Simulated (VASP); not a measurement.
# NaCl (Fm-3m) in VASP: a series of runs

Runs on NaCl. Level: PBE. Tasks: single point.

Everything below comes from runs of VASP 6.6.1. Logs are shortened: lines on timing, memory, paths and dates and some standing lists are left out, and cuts for length are marked.

### 1 The cell of the first run

Symmetry: Fm-3m, No. 225, cubic system. The conventional cell has a = 5.807 Å, b = 5.807 Å, c = 5.807 Å, α = 90.00°, β = 90.00°, γ = 90.00°. Na (site symmetry m-3m) has 6 Cl at 2.90 Å within 3.8 Å. Within 3.8 Å of Cl (site symmetry m-3m) lie 6 Na at 2.90 Å.

### 2 Single point, PBE (24.48 Å³/atom)

INCAR reads:

```
SYSTEM = NaCl
PREC = Accurate
ENCUT = 500
EDIFF = 1E-6
ISMEAR = 0
SIGMA = 0.02
LREAL = .FALSE.
LASPH = .TRUE.
NELM = 120
ALGO = Normal
ISIF = 2
LWAVE = .FALSE.
LCHARG = .TRUE.
GGA = PE
LELF = .TRUE.
LVHAR = .TRUE.
NBANDS = 14
GGA_COMPAT = .FALSE.
```

KPOINTS reads:

```
Automatic mesh
0
G
  8 8 8
  0 0 0
```

POSCAR reads:

```
NaCl
1.0
    0.0000000000      2.9035714043      2.9035714043
    2.9035714043      0.0000000000      2.9035714043
    2.9035714043      2.9035714043      0.0000000000
Na Cl
1 1
Direct
    0.0000000000      0.0000000000      0.0000000000
    0.5000000000      0.5000000000      0.5000000000
```

Potentials or basis: VASP PAW PBE potentials, release 64 (Na_pv, Cl).

Run with:

```
cat potpaw_PBE.64/Na_pv/POTCAR potpaw_PBE.64/Cl/POTCAR > POTCAR
mpirun -np 1 vasp_std > vasp.out
```

OUTCAR:

```text
SYSTEM = NaCl
   PREC = Accurate
   ENCUT = 500
   EDIFF = 1E-6
   ISMEAR = 0
   LREAL = .FALSE.
   LASPH = .TRUE.
   NELM = 120
   ISIF = 2
   GGA = PE

 ion  position               nearest neighbor table
   1  0.000  0.000  0.000-
   2  0.500  0.500  0.500-

  LATTYP: Found a face centered cubic cell.
 ALAT       =     5.8071428086

  Lattice vectors:

 A1 = (   0.0000000000,   2.9035714043,   2.9035714043)
 A2 = (   2.9035714043,   0.0000000000,   2.9035714043)
 A3 = (   2.9035714043,   2.9035714043,   0.0000000000)

Analysis of symmetry for initial positions (statically):
=====================================================================
 Subroutine PRICEL returns:
 Original cell was already a primitive cell.

 Routine SETGRP: Setting up the symmetry group for a
 face centered cubic supercell.

 Subroutine GETGRP returns: Found 48 space group operations
 (whereof 48 operations were pure point group operations)
 out of a pool of 48 trial point group operations.

The static configuration has the point symmetry O_h .

Analysis of symmetry for dynamics (positions and initial velocities):
=====================================================================
 Subroutine PRICEL returns:
 Original cell was already a primitive cell.

 Routine SETGRP: Setting up the symmetry group for a
 face centered cubic supercell.

 Subroutine GETGRP returns: Found 48 space group operations
 (whereof 48 operations were pure point group operations)
 out of a pool of 48 trial point group operations.

The dynamic configuration has the point symmetry O_h .

 Subroutine INISYM returns: Found 48 space group operations
 (whereof 48 operations are pure point group operations),
 and found     1 'primitive' translations

----------------------------------------------------------------------------------------

                                     Primitive cell

  volume of cell :      48.9584

  direct lattice vectors                    reciprocal lattice vectors
     0.000000000  2.903571404  2.903571404    -0.172201723  0.172201723  0.172201723
     2.903571404  0.000000000  2.903571404     0.172201723 -0.172201723  0.172201723
     2.903571404  2.903571404  0.000000000     0.172201723  0.172201723 -0.172201723

  length of vectors
     4.106270059  4.106270059  4.106270059     0.298262134  0.298262134  0.298262134

  position of ions in fractional coordinates (direct lattice)
     0.000000000  0.000000000  0.000000000
     0.500000000  0.500000000  0.500000000

  ion indices of the primitive-cell ions
   primitive index   ion index
                 1           1
                 2           2

----------------------------------------------------------------------------------------

 KPOINTS: Automatic mesh

Automatic generation of k-mesh.
 Grid dimensions read from file:
 generate k-points for:    8    8    8

 Generating k-lattice:

  Cartesian coordinates                     Fractional coordinates (reciprocal lattice)
    -0.021525215  0.021525215  0.021525215     0.125000000  0.000000000  0.000000000
     0.021525215 -0.021525215  0.021525215     0.000000000  0.125000000  0.000000000
     0.021525215  0.021525215 -0.021525215     0.000000000  0.000000000  0.125000000

  Length of vectors
     0.037282767  0.037282767  0.037282767

  Shift w.r.t. Gamma in fractional coordinates (k-lattice)
     0.000000000  0.000000000  0.000000000

 Subroutine IBZKPT returns following result:
 ===========================================

 Found     29 irreducible k-points:

 Following reciprocal coordinates:
            Coordinates               Weight
  0.000000  0.000000  0.000000      1.000000
  0.125000  0.000000  0.000000      8.000000
  0.250000  0.000000  0.000000      8.000000
  0.375000  0.000000  0.000000      8.000000
  0.500000  0.000000  0.000000      4.000000
  0.125000  0.125000  0.000000      6.000000
[... 16 lines left out ...]
  0.500000  0.250000  0.125000     48.000000
 -0.375000  0.250000  0.125000     24.000000
 [... further k-points ...]
   k-points           NKPTS =     29   k-points in BZ     NKDIM =     29   number of bands    NBANDS=     14
   number of dos      NEDOS =    301   number of ions     NIONS =      2
   total plane-waves  NPLWV =  27000
   dimension x,y,z NGX =    30 NGY =   30 NGZ =   30
   dimension x,y,z NGXF=    60 NGYF=   60 NGZF=   60
   ions per type =               1   1
   NGX,Y,Z   is equivalent  to a cutoff of  12.15, 12.15, 12.15 a.u.
   NGXF,Y,Z  is equivalent  to a cutoff of  24.29, 24.29, 24.29 a.u.
 SYSTEM =  NaCl
   PREC   = accura    normal or accurate (medium, high low for compatibility)
   ISTART =      0    job   : 0-new  1-cont  2-samecut
   ICHARG =      2    charge: 1-file 2-atom 10-const
   ISPIN  =      1    spin polarized calculation?
   LNONCOLLINEAR =      F non collinear calculations
   LSORBIT =      F    spin-orbit coupling
   LASPH  =      T    aspherical Exc in radial PAW
   ENCUT  =  500.0 eV  36.75 Ry    6.06 a.u.   7.49  7.49  7.49*2*pi/ulx,y,z
   NELM   =    120;   NELMIN=  2; NELMDL= -5     # of ELM steps
   EDIFF  = 0.1E-05   stopping-criterion for ELM
   LREAL  =      F    real-space projection
[... 7 lines left out ...]
   TEBEG  =    0.0;   TEEND  =   0.0 temperature during run
   PSTRESS=    0.0 pullay stress
   NELECT =      14.0000    total number of electrons
   NUPDOWN=      -1.0000    fix difference up-down
   EMIN   =  10.00;   EMAX   =-10.00  energy-range for DOS
   EFERMI =   0.00;   METHOD = LEGACY
   ISMEAR =     0;   SIGMA  =   0.02  broadening in eV -4-tet -1-fermi 0-gaus
   EFERMI_NEDOS =   21; number of points for ismear=-14 and -15
   IALGO  =     38    algorithm
   IMIX   =      4    mixing-type and parameters
     AMIX     =   0.40;   BMIX     =  1.00
     AMIX_MAG =   1.60;   BMIX_MAG =  1.00
  volume/ion in A,a.u.               =      24.48       165.19
  Fermi-wavevector in a.u.,A,eV,Ry     =   1.078553  2.038170 15.827351  1.163278
  Thomas-Fermi vector in A             =   2.214495
   LORBIT       =      0    0 simple, 1 ext, 2 COOP (PROOUT), +10 PAW based schemes
   GGA     = PE    functional components
   LHFCALC =     F    Hartree Fock is set to
   AEXX    =    0.0000 exact exchange contribution
   IVDW    =     0    specifies the selected vdW correction
   LEPSILON=     F    determine dielectric tensor
   LRPA    =     F    only Hartree local field effects (RPA)
 non-spin polarized calculation
 Gauss-broadening in eV      SIGMA  =   0.02
  energy-cutoff  :      500.00
  volume of cell :       48.96
 maximum number of plane-waves:      1259
 NGX is ok and might be reduce to    30

 number of electron      13.9999999 magnetization

 Free energy of the ion-electron system (eV)
  ---------------------------------------------------
  ext. energy  EPLUGINS =         0.00000000
  ---------------------------------------------------
  free energy    TOTEN  =        -6.76704685 eV

  energy without entropy =       -6.76704685  energy(sigma->0) =       -6.76704685

 E-fermi :  -1.0627     XC(G=0):  -7.7988

 val. band max:       -1.2066895087   @ k =   0.0000   0.0000   0.0000
 cond. band min:       3.5815016337   @ k =   0.0000   0.0000   0.0000
 fundamental gap:      4.7881911424
 Fermi energy:        -1.0627301368

 k-point     1 :       0.0000    0.0000    0.0000
  band No.  band energies     occupation
      1     -22.2100      2.00000
      2     -22.2100      2.00000
      3     -22.2100      2.00000
      4     -13.6849      2.00000
      5      -1.2067      2.00000
      6      -1.2067      2.00000
      7      -1.2067      2.00000
      8       3.5815      0.00000
      9       9.8096      0.00000
     10       9.8096      0.00000
     11       9.8096      0.00000
     12      11.8611      0.00000
     13      11.8611      0.00000
     14      13.3227      0.00000

 k-point     2 :       0.1250    0.0000    0.0000
  band No.  band energies     occupation
      1     -22.2128      2.00000
      2     -22.2102      2.00000
      3     -22.2102      2.00000
      4     -13.6487      2.00000
      5      -1.5274      2.00000
      6      -1.2403      2.00000
      7      -1.2403      2.00000
      8       4.0416      0.00000
      9       9.2556      0.00000
     10       9.9783      0.00000
     11       9.9783      0.00000
     12      11.5638      0.00000
     13      11.5638      0.00000
     14      14.0999      0.00000

 k-point     3 :       0.2500    0.0000    0.0000
  band No.  band energies     occupation
      1     -22.2195      2.00000
      2     -22.2108      2.00000
      3     -22.2108      2.00000
      4     -13.5592      2.00000
      5      -2.1621      2.00000
      6      -1.3192      2.00000
      7      -1.3192      2.00000
      8       5.0003      0.00000
      9       8.5894      0.00000
     10      10.0001      0.00000
     11      10.0001      0.00000
     12      11.7553      0.00000
     13      11.7553      0.00000
     14      13.7176      0.00000

 k-point     4 :       0.3750    0.0000    0.0000
  band No.  band energies     occupation
      1     -22.2262      2.00000
      2     -22.2113      2.00000
      3     -22.2113      2.00000
      4     -13.4666      2.00000
      5      -2.6856      2.00000
      6      -1.3952      2.00000
      7      -1.3952      2.00000
      8       5.7183      0.00000
      9       8.5276      0.00000
     10       9.6843      0.00000
     11       9.6843      0.00000
     12      13.0338      0.00000
     13      13.0338      0.00000
     14      13.2657      0.00000

 k-point     5 :       0.5000    0.0000    0.0000
  band No.  band energies     occupation
      1     -22.2290      2.00000
      2     -22.2115      2.00000
      3     -22.2115      2.00000
      4     -13.4274      2.00000
      5      -2.8819      2.00000
      6      -1.4258      2.00000
      7      -1.4258      2.00000
      8       5.9035      0.00000
      9       8.7209      0.00000
     10       9.5421      0.00000
     11       9.5421      0.00000
[... 276 lines left out ...]
 k-point    22 :       0.3750    0.2500    0.1250
  band No.  band energies     occupation
      1     -22.2206      2.00000
      2     -22.2137      2.00000
      3     -22.2116      2.00000
      4     -13.4997      2.00000
      5      -2.2895      2.00000
      6      -1.6042      2.00000
      7      -1.4177      2.00000
      8       5.7856      0.00000
      9       8.0759      0.00000
     10       9.0574      0.00000
     11      10.6429      0.00000
     12      11.1160      0.00000
     13      13.2009      0.00000
     14      16.0642      0.00000

 k-point    23 :       0.5000    0.2500    0.1250
  band No.  band energies     occupation
      1     -22.2239      2.00000
      2     -22.2152      2.00000
      3     -22.2125      2.00000
      4     -13.4302      2.00000
      5      -2.5395      2.00000
      6      -1.7918      2.00000
      7      -1.5089      2.00000
      8       6.6023      0.00000
      9       8.0475      0.00000
     10       8.5186      0.00000
     11      10.3663      0.00000
     12      12.1452      0.00000
     13      14.2528      0.00000
     14      14.8528      0.00000

 k-point    24 :      -0.3750    0.2500    0.1250
  band No.  band energies     occupation
      1     -22.2254      2.00000
      2     -22.2155      2.00000
      3     -22.2130      2.00000
      4     -13.4009      2.00000
      5      -2.6394      2.00000
      6      -1.8578      2.00000
      7      -1.5549      2.00000
      8       6.8920      0.00000
      9       7.9148      0.00000
     10       8.7287      0.00000
     11      10.1945      0.00000
     12      12.6872      0.00000
     13      13.8379      0.00000
     14      14.9391      0.00000

 [... further k-points ...]

------------------------ aborting loop because EDIFF is reached ----------------------------------------

  FORCE on cell =-STRESS in cart. coord.  units (eV):
  Direction    XX          YY          ZZ          XY          YZ          ZX
  --------------------------------------------------------------------------------------
  -------------------------------------------------------------------------------------
  Total       -0.3825837     -0.3825837     -0.3825837      0.0000000     -0.0000000      0.0000000
  in kB      -12.5201494    -12.5201494    -12.5201494      0.0000000     -0.0000000      0.0000000
  external PRESSURE =     -12.5201494 kB  Pullay stress =       0.0000000 kB

 VOLUME and BASIS-vectors are now :
 -----------------------------------------------------------------------------
  energy-cutoff  :      500.00
  volume of cell :       48.96
      direct lattice vectors                 reciprocal lattice vectors
     0.000000000  2.903571404  2.903571404    -0.172201723  0.172201723  0.172201723
     2.903571404  0.000000000  2.903571404     0.172201723 -0.172201723  0.172201723
     2.903571404  2.903571404  0.000000000     0.172201723  0.172201723 -0.172201723

 POSITION                                       TOTAL-FORCE (eV/Angst)
 -----------------------------------------------------------------------------------
      0.00000      0.00000      0.00000         0.000000     -0.000000     -0.000000
      2.90357      2.90357      2.90357        -0.000000      0.000000      0.000000
 -----------------------------------------------------------------------------------
    total drift:                                0.000000      0.000000      0.000000

  FREE ENERGIE OF THE ION-ELECTRON SYSTEM (eV)
  ---------------------------------------------------
  free  energy   TOTEN  =        -6.7670468464 eV

  energy  without entropy=       -6.7670468464  energy(sigma->0) =       -6.76704685
```

It took 35 s on 1 thread of Intel Xeon 8481C, shared host; peak memory 0.17 GiB.

What came out:

| Property | Result |
| --- | --- |
| Free energy | -6.7670 eV |
| Pressure | -1.3 GPa |
| Band gap on the k mesh | 4.79 eV |

Levels at points of the mesh, in eV from the valence-band top:
| k point | band 4 | band 5 | band 6 | band 7 | band 8 | band 9 | band 10 | band 11 |
| --- | --- | --- | --- | --- | --- | --- | --- | --- |
| (0.00, 0.00, 0.00) | -12.48 | 0.00 | 0.00 | 0.00 | 4.79 | 11.02 | 11.02 | 11.02 |
| (0.50, 0.00, 0.00) | -12.22 | -1.68 | -0.22 | -0.22 | 7.11 | 9.93 | 10.75 | 10.75 |
| (0.50, 0.50, 0.00) | -12.18 | -1.44 | -0.52 | -0.52 | 7.27 | 8.13 | 10.72 | 14.01 |

A k mesh can miss the band edges. As with any semilocal functional, this PBE gap is likely too small.

### 3 Single point, PBE (23.79 Å³/atom)

This run uses another cell than the first one, of 23.79 Å³/atom.

INCAR reads:

```
SYSTEM = NaCl
PREC = Accurate ; ENCUT = 500
EDIFF = 1E-6 ; ISMEAR = 0
SIGMA = 0.02 ; LREAL = .False.
LASPH = .True. ; NELM = 120
ALGO = Normal ; ISIF = 2
LWAVE = .False. ; LCHARG = .True.
GGA = PE ; LELF = .True.
LVHAR = .True. ; NBANDS = 14
GGA_COMPAT = .False.
```

KPOINTS reads:

```
Automatic mesh
0
Gamma
  8 8 8
  0 0 0
```

POSCAR reads:

```
NaCl
1.0
    0.0000000000      2.8759166630      2.8759166630
    2.8759166630      0.0000000000      2.8759166630
    2.8759166630      2.8759166630      0.0000000000
Na Cl
1 1
Direct
    0.0000000000      0.0000000000      0.0000000000
    0.5000000000      0.5000000000      0.5000000000
```

Potentials or basis: VASP PAW PBE potentials, release 64 (Na_pv, Cl).

Run with:

```
cat potpaw_PBE.64/Na_pv/POTCAR potpaw_PBE.64/Cl/POTCAR > POTCAR
mpirun -np 1 vasp_std > vasp.out
```

Wall time 16 s (1 thread of Intel Xeon 8481C, shared host); peak memory 0.16 GiB.

Results (log left out):

- Free energy: -6.7750 eV
- Pressure: -0.7 GPa
- Band gap on the k mesh: 4.89 eV

Levels at points of the mesh, in eV from the valence-band top:
| k point | band 3 | band 4 | band 5 | band 6 | band 7 | band 8 | band 9 | band 10 | band 11 | band 12 |
| --- | --- | --- | --- | --- | --- | --- | --- | --- | --- | --- |
| (0.00, 0.00, 0.00) | -20.94 | -12.53 | 0.00 | 0.00 | 0.00 | 4.89 | 11.05 | 11.05 | 11.05 | 13.14 |
| (0.50, 0.00, 0.00) | -20.94 | -12.25 | -1.75 | -0.23 | -0.23 | 7.16 | 10.15 | 10.82 | 10.82 | 14.60 |
| (0.50, 0.50, 0.00) | -20.95 | -12.21 | -1.51 | -0.54 | -0.54 | 7.36 | 8.12 | 10.91 | 14.26 | 14.26 |
